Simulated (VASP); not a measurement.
Crystal: KF.

```
CELL_PARAMETERS angstrom
4.70432 0.00000 0.00000
-2.35216 4.07406 0.00000
0.00000 0.00000 5.52906
ATOMIC_POSITIONS crystal
K 0.33333 0.66667 0.93750
K 0.66667 0.33333 0.43750
F 0.33333 0.66667 0.43750
F 0.66667 0.33333 0.93750
```

This cell differs from its parent crystal: strain +4.9%.

Base run:

```yaml
Program: VASP 6.6.1
Functional: r2SCAN
Potentials_or_basis: VASP PAW PBE potentials, release 64 (K_sv, F)
Cutoff: 520 eV
k_mesh: 6 × 6 × 6
Occupations: gaussian, width 0.01 eV
Spin: no spin polarisation
```

Its results: band gap on the k mesh 5.57 eV; pressure -2.8 GPa.

**Question.** The run is repeated on the same cell with these changes: functional from r2SCAN to PBE; occupations from gaussian, width 0.01 eV to fermi-dirac, width 0.02 eV. What comes out?

**Answer.** Band gap on the k mesh 4.94 eV; pressure -1.8 GPa.

Caveats: the structure was generated, so it needn't be the stable form of KF; the PAW data sets were made with another functional, which shifts forces and pressure a little (at least some runs).

A k mesh can miss the band edges.

Wall time of the runs with 4 atoms in the input: PBE single point, 47 s; r2SCAN single point, 2.7 min. They ran on one MPI rank of Intel Xeon Platinum 8488C (Sapphire Rapids). Launch command: `mpirun -np 1 vasp_std > vasp.out`. The times give a sense of scale, and aren't a controlled comparison. The hosts were shared, so the times are rough.
